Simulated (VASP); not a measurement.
# Li5NbO5 (C2/m) in VASP: a series of runs

The runs below take Li5NbO5 through single point, with LDA.

Everything below comes from runs of VASP 6.6.1. Logs are shortened: lines on timing, memory, paths and dates and some standing lists are left out, and cuts for length are marked.

## 1. The cell of the first run

The structure is monoclinic, space group C2/m (No. 12). The conventional cell has a = 9.492 Å, b = 3.969 Å, c = 5.698 Å, α = 90.00°, β = 108.73°, γ = 90.00°. Li (site symmetry m) has 5 O at 1.87 to 2.31 Å and 6 Li at 2.60 to 2.70 Å within 2.7 Å. Within 2.8 Å of Li (site symmetry m) lie 5 O at 1.92 to 2.20 Å and 5 Li at 2.56 to 2.70 Å and 1 Nb at 2.78 Å. Within 2.6 Å of Li (site symmetry 2/m) lie 4 O at 1.96 to 2.08 Å and 2 Li at 2.60 Å. Nb (site symmetry 2/m) has 6 O at 1.96 to 1.98 Å within 2.6 Å. Within 2.5 Å of O (site symmetry m) lie 5 Li at 1.87 to 2.02 Å and 1 Nb at 1.98 Å. O (site symmetry m) has 5 Li at 1.91 to 2.08 Å and 1 Nb at 1.96 Å within 2.5 Å. O (site symmetry 2/m) has 2 Nb at 1.98 Å and 4 Li at 2.20 to 2.31 Å within 2.6 Å.

## 2. Single point, LDA (atoms shifted along a free coordinate)

The input, INCAR:

```
SYSTEM = Li5NbO5
PREC = Accurate ; ENCUT = 750
EDIFF = 1E-6 ; ISMEAR = 0
SIGMA = 0.05 ; LREAL = .FALSE.
LASPH = .TRUE. ; NELM = 120
ALGO = Normal ; ISIF = 2
LWAVE = .FALSE. ; LCHARG = .FALSE.
GGA = CA ; NBANDS = 40
GGA_COMPAT = .FALSE.
```

The input, KPOINTS:

```
regular mesh
0
G
  6 6 4
  0 0 0
```

The input, POSCAR:

```
Li5NbO5
1.0
    4.7458852382     -1.9845515187      0.0017329617
    4.7458852382      1.9845515187      0.0017329617
   -1.8318186253      0.0000000000      5.3957233115
Li Nb O
5 1 5
Direct
    0.7109411516      0.7109411516      0.3440026628
    0.6906897028      0.6906897028      0.8611561737
    0.0000000000      0.0000000000      0.5000000000
    0.3093102972      0.3093102972      0.1388438263
    0.2890588484      0.2890588484      0.6559973372
    0.0000000000      0.0000000000      0.0000000000
    0.8485073061      0.8485073061      0.1723954392
    0.8410908504      0.8410908504      0.6794328431
    0.5000000000      0.5000000000      0.0000000000
    0.1589091496      0.1589091496      0.3205671569
    0.1514926939      0.1514926939      0.8276045608
```

Potentials or basis: VASP PAW LDA potentials, release 64 (Li_sv, Nb_sv, O).

On the command line:

```console
cat potpaw_LDA.64/Li_sv/POTCAR potpaw_LDA.64/Nb_sv/POTCAR potpaw_LDA.64/O/POTCAR > POTCAR
mpirun -np 1 vasp_std > vasp.out
```

OUTCAR:

```text
SYSTEM = Li5NbO5
   PREC = Accurate
   ENCUT = 750
   EDIFF = 1E-6
   ISMEAR = 0
   LREAL = .FALSE.
   LASPH = .TRUE.
   NELM = 120
   ISIF = 2
   GGA = CA

 ion  position               nearest neighbor table
   1  0.711  0.711  0.344-   7 1.87   8 1.91  10 2.04  10 2.04   3 2.60
   2  0.691  0.691  0.861-   7 1.92   8 2.01  11 2.02  11 2.02   9 2.20   4 2.56   4 2.56   6 2.78

   3  0.000  0.000  0.500-   7 1.96  11 1.96  10 2.08   8 2.08   1 2.60   5 2.60
   4  0.309  0.309  0.139-  11 1.92  10 2.01   7 2.02   7 2.02   9 2.20   2 2.56   2 2.56   6 2.78

   5  0.289  0.289  0.656-  11 1.87  10 1.91   8 2.04   8 2.04   3 2.60
   6  0.000  0.000  0.000-   8 1.96  10 1.96   9 1.98   9 1.98   7 1.98  11 1.98   2 2.78   4 2.78

   7  0.849  0.849  0.172-   1 1.87   2 1.92   3 1.96   6 1.98   4 2.02   4 2.02
   8  0.841  0.841  0.679-   1 1.91   6 1.96   2 2.01   5 2.04   5 2.04   3 2.08
   9  0.500  0.500  0.000-   6 1.98   6 1.98   2 2.20   4 2.20
  10  0.159  0.159  0.321-   5 1.91   6 1.96   4 2.01   1 2.04   1 2.04   3 2.08
  11  0.151  0.151  0.828-   5 1.87   4 1.92   3 1.96   6 1.98   2 2.02   2 2.02

  LATTYP: Found a base centered monoclinic cell.
 ALAT       =     9.4917711092
 B/A-ratio  =     0.4181625317
 C/A-ratio  =     0.6003296657
 COS(beta)  =    -0.3211278814

  Lattice vectors:

 A1 = (   4.7458852382,  -1.9845515187,   0.0017329617)
 A2 = (   4.7458852382,   1.9845515187,   0.0017329617)
 A3 = (  -1.8318186253,   0.0000000000,   5.3957233115)

Analysis of symmetry for initial positions (statically):
=====================================================================
 Subroutine PRICEL returns:
 Original cell was already a primitive cell.

 Routine SETGRP: Setting up the symmetry group for a
 base centered monoclinic supercell.

 Subroutine GETGRP returns: Found  4 space group operations
 (whereof  4 operations were pure point group operations)
 out of a pool of  4 trial point group operations.

The static configuration has the point symmetry C_2h.

Analysis of symmetry for dynamics (positions and initial velocities):
=====================================================================
 Subroutine PRICEL returns:
 Original cell was already a primitive cell.

 Routine SETGRP: Setting up the symmetry group for a
 base centered monoclinic supercell.

 Subroutine GETGRP returns: Found  4 space group operations
 (whereof  4 operations were pure point group operations)
 out of a pool of  4 trial point group operations.

The dynamic configuration has the point symmetry C_2h.

 Subroutine INISYM returns: Found  4 space group operations
 (whereof  4 operations are pure point group operations),
 and found     1 'primitive' translations

----------------------------------------------------------------------------------------

                                     Primitive cell

  volume of cell :     101.6513

  direct lattice vectors                    reciprocal lattice vectors
     4.745885238 -1.984551519  0.001732962     0.105341364 -0.251946092  0.035762818
     4.745885238  1.984551519  0.001732962     0.105341364  0.251946092  0.035762818
    -1.831818625  0.000000000  5.395723312    -0.000067666  0.000000000  0.185308992

  length of vectors
     5.144110655  5.144110655  5.698191777     0.275413536  0.275413536  0.185309005

  position of ions in fractional coordinates (direct lattice)
     0.710941152  0.710941152  0.344002663
     0.690689703  0.690689703  0.861156174
     1.000000000  1.000000000  0.500000000
     0.309310297  0.309310297  0.138843826
     0.289058848  0.289058848  0.655997337
     0.000000000  0.000000000  0.000000000
     0.848507306  0.848507306  0.172395439
     0.841090850  0.841090850  0.679432843
     0.500000000  0.500000000  0.000000000
     0.158909150  0.158909150  0.320567157
     0.151492694  0.151492694  0.827604561

  ion indices of the primitive-cell ions
   primitive index   ion index
                 1           1
                 2           2
                 3           3
                 4           4
                 5           5
                 6           6
                 7           7
                 8           8
                 9           9
                10          10
                11          11

----------------------------------------------------------------------------------------

 KPOINTS: regular mesh

Automatic generation of k-mesh.
 Grid dimensions read from file:
 generate k-points for:    6    6    4

 Generating k-lattice:

  Cartesian coordinates                     Fractional coordinates (reciprocal lattice)
     0.017556894 -0.041991015  0.005960470     0.166666667  0.000000000 -0.000000000
     0.017556894  0.041991015  0.005960470     0.000000000  0.166666667 -0.000000000
    -0.000016916  0.000000000  0.046327248     0.000000000  0.000000000  0.250000000

  Length of vectors
     0.045902256  0.045902256  0.046327251

  Shift w.r.t. Gamma in fractional coordinates (k-lattice)
     0.000000000  0.000000000  0.000000000

 Subroutine IBZKPT returns following result:
 ===========================================

 Found     47 irreducible k-points:

 Following reciprocal coordinates:
            Coordinates               Weight
  0.000000  0.000000  0.000000      1.000000
  0.166667 -0.000000  0.000000      4.000000
  0.333333  0.000000  0.000000      4.000000
  0.500000  0.000000  0.000000      2.000000
  0.166667  0.166667  0.000000      2.000000
  0.333333  0.166667  0.000000      4.000000
[... 16 lines left out ...]
 -0.333333  0.166667  0.250000      4.000000
 -0.166667  0.166667  0.250000      4.000000
 [... further k-points ...]
   k-points           NKPTS =     47   k-points in BZ     NKDIM =     47   number of bands    NBANDS=     40
   number of dos      NEDOS =    301   number of ions     NIONS =     11
   total plane-waves  NPLWV = 124416
   dimension x,y,z NGX =    48 NGY =   48 NGZ =   54
   dimension x,y,z NGXF=    96 NGYF=   96 NGZF=  108
   ions per type =               5   1   5
   NGX,Y,Z   is equivalent  to a cutoff of  15.51, 15.51, 15.75 a.u.
   NGXF,Y,Z  is equivalent  to a cutoff of  31.03, 31.03, 31.51 a.u.
 SYSTEM =  Li5NbO5
   PREC   = accura    normal or accurate (medium, high low for compatibility)
   ISTART =      0    job   : 0-new  1-cont  2-samecut
   ICHARG =      2    charge: 1-file 2-atom 10-const
   ISPIN  =      1    spin polarized calculation?
   LNONCOLLINEAR =      F non collinear calculations
   LSORBIT =      F    spin-orbit coupling
   LASPH  =      T    aspherical Exc in radial PAW
   ENCUT  =  750.0 eV  55.12 Ry    7.42 a.u.  11.49 11.49 12.72*2*pi/ulx,y,z
   NELM   =    120;   NELMIN=  2; NELMDL= -5     # of ELM steps
   EDIFF  = 0.1E-05   stopping-criterion for ELM
   LREAL  =      F    real-space projection
   EDIFFG = 0.1E-04   stopping-criterion for IOM
   NSW    =      0    number of steps for IOM
   IBRION =     -1    ionic relax: 0-MD 1-quasi-New 2-CG
   NFREE  =      0    steps in history (QN), initial steepest desc. (CG)
   ISIF   =      2    stress and relaxation
   ISYM   =      2    0-nonsym 1-usesym 2-fastsym
   POTIM  = 0.5000    time-step for ionic-motion
   TEBEG  =    0.0;   TEEND  =   0.0 temperature during run
   PSTRESS=    0.0 pullay stress
   NELECT =      58.0000    total number of electrons
   NUPDOWN=      -1.0000    fix difference up-down
   EMIN   =  10.00;   EMAX   =-10.00  energy-range for DOS
   EFERMI =   0.00;   METHOD = LEGACY
   ISMEAR =     0;   SIGMA  =   0.05  broadening in eV -4-tet -1-fermi 0-gaus
   EFERMI_NEDOS =   21; number of points for ismear=-14 and -15
   IALGO  =     38    algorithm
   IMIX   =      4    mixing-type and parameters
     AMIX     =   0.40;   BMIX     =  1.00
     AMIX_MAG =   1.60;   BMIX_MAG =  1.00
  volume/ion in A,a.u.               =       9.24        62.36
  Fermi-wavevector in a.u.,A,eV,Ry     =   1.357833  2.565933 25.085215  1.843711
  Thomas-Fermi vector in A             =   2.484718
   LORBIT       =      0    0 simple, 1 ext, 2 COOP (PROOUT), +10 PAW based schemes
   GGA     = CA    functional components
   LHFCALC =     F    Hartree Fock is set to
   AEXX    =    0.0000 exact exchange contribution
   IVDW    =     0    specifies the selected vdW correction
   LEPSILON=     F    determine dielectric tensor
   LRPA    =     F    only Hartree local field effects (RPA)
 non-spin polarized calculation
 Gauss-broadening in eV      SIGMA  =   0.05
  energy-cutoff  :      750.00
  volume of cell :      101.65
 maximum number of plane-waves:      4766
 NGX is ok and might be reduce to    48

 number of electron      58.0000003 magnetization

 Free energy of the ion-electron system (eV)
  ---------------------------------------------------
  ext. energy  EPLUGINS =         0.00000000
  ---------------------------------------------------
  free energy    TOTEN  =       -76.40540797 eV

  energy without entropy =      -76.40540797  energy(sigma->0) =      -76.40540797

 E-fermi :   3.0553     XC(G=0): -10.7089

 val. band max:        2.6732358201   @ k =   0.3333   0.3333   0.0000
 cond. band min:       5.8138364948   @ k =   0.5000   0.5000   0.5000
 fundamental gap:      3.1406006747
 Fermi energy:         3.0553243883

 k-point     1 :       0.0000    0.0000    0.0000
  band No.  band energies     occupation
      1     -51.2693      2.00000
      2     -39.3999      2.00000
      3     -39.0301      2.00000
      4     -38.9729      2.00000
      5     -38.6424      2.00000
      6     -38.5997      2.00000
[... 32 lines left out ...]
     39      13.2066      0.00000
[... 988 lines left out ...]
     39      13.5032      0.00000
     40      13.6735      0.00000

 [... further k-points ...]

------------------------ aborting loop because EDIFF is reached ----------------------------------------

  FORCE on cell =-STRESS in cart. coord.  units (eV):
  Direction    XX          YY          ZZ          XY          YZ          ZX
  --------------------------------------------------------------------------------------
  -------------------------------------------------------------------------------------
  Total       -1.2276117     -0.2162369     -0.3052212      0.0000000      0.0000000      0.3323234
  in kB      -19.3489986     -3.4082171     -4.8107429      0.0000000      0.0000000      5.2379140
  external PRESSURE =      -9.1893195 kB  Pullay stress =       0.0000000 kB

 VOLUME and BASIS-vectors are now :
 -----------------------------------------------------------------------------
  energy-cutoff  :      750.00
  volume of cell :      101.65
      direct lattice vectors                 reciprocal lattice vectors
     4.745885238 -1.984551519  0.001732962     0.105341364 -0.251946092  0.035762818
     4.745885238  1.984551519  0.001732962     0.105341364  0.251946092  0.035762818
    -1.831818625  0.000000000  5.395723312    -0.000067666  0.000000000  0.185308992

 POSITION                                       TOTAL-FORCE (eV/Angst)
 -----------------------------------------------------------------------------------
      6.11794      0.00000      1.85861        -0.040060      0.000000      0.008609
      4.97839      0.00000      4.64895         0.004852      0.000000     -0.006977
     -0.91591      0.00000      2.69786         0.000000      0.000000      0.000000
      2.68157      0.00000      0.75023        -0.004852      0.000000      0.006977
      1.54201      0.00000      3.54058         0.040060      0.000000     -0.008609
      0.00000      0.00000      0.00000         0.000000      0.000000      0.000000
      7.73804      0.00000      0.93314         0.555417      0.000000     -0.017368
      6.73884      0.00000      3.66895         0.124426      0.000000      0.007991
      4.74589      0.00000      0.00173        -0.000000      0.000000      0.000000
      0.92111      0.00000      1.73024        -0.124426      0.000000     -0.007991
     -0.07809      0.00000      4.46605        -0.555417      0.000000      0.017368
 -----------------------------------------------------------------------------------
    total drift:                                0.000000      0.000000      0.000000

  FREE ENERGIE OF THE ION-ELECTRON SYSTEM (eV)
  ---------------------------------------------------
  free  energy   TOTEN  =       -76.4054079747 eV

  energy  without entropy=      -76.4054079747  energy(sigma->0) =      -76.40540797
```

Run time: 11 min. Hardware: 1 thread of Oxide Virtual Turin-like, shared host; peak memory 0.41 GiB.

Results:

```
Free energy            : -76.4054 eV
Pressure               : -0.9 GPa
Largest force          : 0.556 eV/Å
Band gap on the k mesh : 3.14 eV (least direct gap 3.17 eV)
```

Forces on the atoms (eV/Å):
```
Li  -0.040  0.000  0.009
Li   0.005  0.000 -0.007
Li   0.000  0.000  0.000
Li  -0.005  0.000  0.007
Li   0.040  0.000 -0.009
Nb   0.000  0.000  0.000
O    0.555  0.000 -0.017
O    0.124  0.000  0.008
O    0.000  0.000  0.000
O   -0.124  0.000 -0.008
O   -0.555  0.000  0.017
```

Stress tensor (GPa, compression positive):
```
-1.93  0.00  0.52
 0.00 -0.34  0.00
 0.52  0.00 -0.48
```

Levels at points of the mesh, in eV from the valence-band top:
```tsv
k point	band 25	band 26	band 27	band 28	band 29	band 30	band 31	band 32	band 33	band 34
(0.00, 0.00, 0.00)	-1.12	-0.54	-0.36	-0.11	0.00	3.17	3.47	4.41	4.71	6.78
(0.50, 0.00, 0.00)	-0.63	-0.40	-0.33	-0.14	-0.11	4.24	4.87	5.00	5.21	8.53
(0.50, 0.50, 0.00)	-1.21	-1.20	-1.15	-0.56	-0.05	3.19	3.61	3.75	5.52	6.84
(0.00, 0.00, 0.50)	-1.28	-1.19	-0.88	-0.60	-0.21	3.40	3.74	4.57	5.54	6.82
(0.50, 0.00, 0.50)	-1.02	-0.75	-0.46	-0.40	-0.21	4.48	4.94	5.16	5.60	8.79
(0.50, 0.50, 0.50)	-1.22	-0.72	-0.61	-0.57	-0.22	3.14	3.39	4.51	6.12	6.69
```

Caveat: the cell differs from its parent crystal (atoms shifted along a free coordinate). A k mesh can miss the band edges.

## 3. Single point, LDA (atoms shifted along a free coordinate)

The input, INCAR:

```
PREC = Accurate
ENCUT = 750
EDIFF = 1E-6
ISMEAR = 0
SIGMA = 0.05
LREAL = F
LASPH = T
NELM = 120
ALGO = Normal
ISIF = 2
LWAVE = F
LCHARG = F
NBANDS = 40
GGA_COMPAT = F
```

The input, KPOINTS:

```
Automatic mesh
0
Gamma
  6 6 4
```

POSCAR, as its differences from that of step 2:

```diff
@@ -14,3 +14,3 @@
     0.0000000000      0.0000000000      0.0000000000
-    0.8485073061      0.8485073061      0.1723954392
+    0.8618568852      0.8618568852      0.1795363857
     0.8410908504      0.8410908504      0.6794328431
@@ -18,2 +18,2 @@
     0.1589091496      0.1589091496      0.3205671569
-    0.1514926939      0.1514926939      0.8276045608
+    0.1381431148      0.1381431148      0.8204636143
```

Potentials or basis: VASP PAW LDA potentials, release 64 (Li_sv, Nb_sv, O).

On the command line:

```console
cat potpaw_LDA.64/Li_sv/POTCAR potpaw_LDA.64/Nb_sv/POTCAR potpaw_LDA.64/O/POTCAR > POTCAR
mpirun -np 1 vasp_std > vasp.out
```

Run time: 11 min. Hardware: 1 thread of Oxide Virtual Turin-like, shared host; peak memory 0.41 GiB.

Results (log left out):

* Free energy: -76.2686 eV
* Pressure: 2.9 GPa
* Largest force: 1.897 eV/Å
* Band gap on the k mesh: 3.22 eV (least direct gap 3.28 eV)

Forces on the atoms (eV/Å):
```
Li   0.064  0.000  0.016
Li  -0.056  0.000 -0.046
Li   0.000  0.000  0.000
Li   0.056  0.000  0.046
Li  -0.064  0.000 -0.016
Nb   0.000  0.000  0.000
O   -1.883  0.000  0.231
O   -0.431  0.000 -0.109
O    0.000  0.000  0.000
O    0.431  0.000  0.109
O    1.883  0.000 -0.231
```

Stress tensor (GPa, compression positive):
```
 6.27  0.00 -2.07
 0.00  0.23  0.00
-2.07  0.00  2.07
```

Levels at points of the mesh, in eV from the valence-band top:
```csv
k point,band 27,band 28,band 29,band 30,band 31,band 32
"(0.00, 0.00, 0.00)",-0.31,-0.12,-0.06,3.22,3.84,4.54
"(0.50, 0.00, 0.00)",-0.40,-0.15,-0.13,4.49,4.92,5.10
"(0.50, 0.50, 0.00)",-1.14,-0.60,-0.27,3.56,3.73,3.81
"(0.00, 0.00, 0.50)",-0.94,-0.73,-0.29,3.68,3.88,4.81
"(0.50, 0.00, 0.50)",-0.53,-0.41,-0.21,4.59,5.05,5.26
"(0.50, 0.50, 0.50)",-0.62,-0.58,-0.19,3.31,3.63,4.72
```

Caveat: the cell differs from its parent crystal (atoms shifted along a free coordinate); the stress differs along the axes, from 0 to 6 GPa; forces of over 1 eV/Å act on the atoms, so gaps and moduli don't describe the material at rest. A k mesh can miss the band edges.

## 4. Single point, LDA (atoms shifted along a free coordinate)

The input, INCAR:

```
ALGO = Normal
EDIFF = 1E-6
ENCUT = 750
GGA_COMPAT = F
ISIF = 2
ISMEAR = 0
LASPH = T
LCHARG = F
LREAL = F
LWAVE = F
NBANDS = 40
NELM = 120
PREC = Accurate
SIGMA = 0.05
```

The input, KPOINTS:

```
k-points
0
Gamma
  6 6 4
```

POSCAR, as its differences from that of step 3:

```diff
@@ -14,3 +14,3 @@
     0.0000000000      0.0000000000      0.0000000000
-    0.8618568852      0.8618568852      0.1795363857
+    0.8351577270      0.8351577270      0.1652544926
     0.8410908504      0.8410908504      0.6794328431
@@ -18,2 +18,2 @@
     0.1589091496      0.1589091496      0.3205671569
-    0.1381431148      0.1381431148      0.8204636143
+    0.1648422730      0.1648422730      0.8347455074
```

On the command line:

```console
cat potpaw_LDA.64/Li_sv/POTCAR potpaw_LDA.64/Nb_sv/POTCAR potpaw_LDA.64/O/POTCAR > POTCAR
mpirun -np 1 vasp_std > vasp.out
```

It took 11 min on 1 thread of Oxide Virtual Turin-like, shared host; peak memory 0.41 GiB.

The run converged. Its results:

* Free energy: -76.0411 eV
* Pressure: -2.9 GPa
* Largest force: 2.594 eV/Å
* Band gap on the k mesh: 2.67 eV (least direct gap 2.69 eV)

Forces on the atoms (eV/Å):
```
Li  -0.244  0.000  0.089
Li   0.012  0.000 -0.091
Li   0.000  0.000  0.000
Li  -0.012  0.000  0.091
Li   0.244  0.000 -0.089
Nb   0.000  0.000  0.000
O    2.593  0.000  0.061
O    0.604  0.000  0.112
O    0.000  0.000  0.000
O   -0.604  0.000 -0.112
O   -2.593  0.000 -0.061
```

Stress tensor (GPa, compression positive):
```
-7.77  0.00  1.65
 0.00 -0.52  0.00
 1.65  0.00 -0.49
```

Levels at points of the mesh, in eV from the valence-band top:
```tsv
k point	band 26	band 27	band 28	band 29	band 30	band 31	band 32	band 33
(0.00, 0.00, 0.00)	-0.60	-0.60	-0.24	-0.09	2.88	3.03	4.01	4.50
(0.50, 0.00, 0.00)	-0.50	-0.42	-0.32	-0.23	3.84	4.61	4.67	4.92
(0.50, 0.50, 0.00)	-1.30	-1.17	-0.69	-0.01	2.68	3.31	3.52	5.19
(0.00, 0.00, 0.50)	-1.34	-0.88	-0.56	-0.25	2.91	3.50	4.15	5.26
(0.50, 0.00, 0.50)	-0.80	-0.54	-0.44	-0.38	4.13	4.65	4.85	5.26
(0.50, 0.50, 0.50)	-0.76	-0.74	-0.70	-0.42	2.67	3.13	4.09	5.89
```

Caveat: the cell differs from its parent crystal (atoms shifted along a free coordinate); the stress differs along the axes, from -8 to -0 GPa; forces of over 1 eV/Å act on the atoms, so gaps and moduli don't describe the material at rest. A k mesh can miss the band edges.

## 5. The runs side by side

```tsv
cell	gap on the mesh (eV)	pressure (GPa)	largest force (eV/Å)
as given, atomic positions A	3.14	-0.9	0.56
as given, atomic positions B	3.22	2.9	1.90
as given, atomic positions C	2.67	-2.9	2.59
```

Alike in all rows: task single point; level LDA; potentials or basis VASP PAW LDA potentials, release 64 (Li_sv, Nb_sv, O); no spin polarisation; k mesh 6 × 6 × 4; cutoff (eV) 750; smearing gaussian 0.05 eV.

Caveats: forces of over 1 eV/Å act on the atoms, so gaps and moduli don't describe the material at rest (at least some runs); the stress differs along the axes, from 0 to 6 GPa (at least some runs); the stress differs along the axes, from -8 to -0 GPa (at least some runs).

Absolute energies hang on the potentials; compare differences alone.
